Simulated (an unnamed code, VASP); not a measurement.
## FeGe2 in VASP and in the unnamed code

```xyz
6
Lattice="-2.9397 2.9397 2.4350 2.9397 -2.9397 2.4350 2.9397 2.9397 -2.4350" Properties=species:S:1:pos:R:3 pbc="T T T"
Ge   -0.9107    2.0290    2.4350
Ge    2.0290    0.9107    2.4350
Ge    0.9107    2.0290    0.0000
Ge    3.8504    0.9107    0.0000
Fe    0.0000    0.0000    1.2175
Fe    0.0000    0.0000    3.6524
```

Change from the starting cell: volume scaled by 0.98.

Alike in both runs: task single point; functional PBEsol; k mesh 7 × 7 × 7; occupations fermi-dirac, width 0.05 eV; collinear spin.

|  | VASP | unnamed code |
| --- | --- | --- |
| version | VASP 6.6.1 | unnamed code |
| potentials or method | VASP PAW PBE potentials, release 64 (Ge_d, Fe), cutoff 520 eV | all-electron LAPW, scalar-relativistic |

VASP gave:

| Quantity | Value |
| --- | --- |
| gap on the k mesh at the Fermi level (eV) | none |
| pressure (GPa) | -2.9 |
| traceless stress, the component that is largest in VASP (GPa) | 1.63 |
| rms of the force components (eV/Å) | 0.075 |
| net moment per atom (μB) | 0.38 |
| size of the moment on the site where the two differ most (μB) | 1.26 |

Task: Estimate the unnamed code's values.

Result: gap on the k mesh at the Fermi level (eV): none; pressure (GPa): -2.9; traceless stress, the component that is largest in VASP (GPa): 1.58; rms of the force components (eV/Å): 0.073; net moment per atom (μB): 0.38; size of the moment on the site where the two differ most (μB): 1.28.

VASP's potentials were made for PBE, not for PBEsol. Site moments also hang on the region over which each program counts them. Atom by atom the forces differ by 0.002 eV/Å (rms over components). A gap of «none» marks a metal or a gap that the smearing closes. The unnamed code ran all-electron here, and VASP with PAW potentials.

How long it took:

- unnamed code: 53 s of wall time on 4 threads of an Arm Neoverse V2, started by `dft run input.yaml --threads 4 --pin off --max-ram 14336MiB --backend cpu --events-out ev --progress --plain --runs-dir out`.

Each time is that of a single run on a shared host, so it is rough. A time includes anything else that the run computed. The unnamed code was a development build.
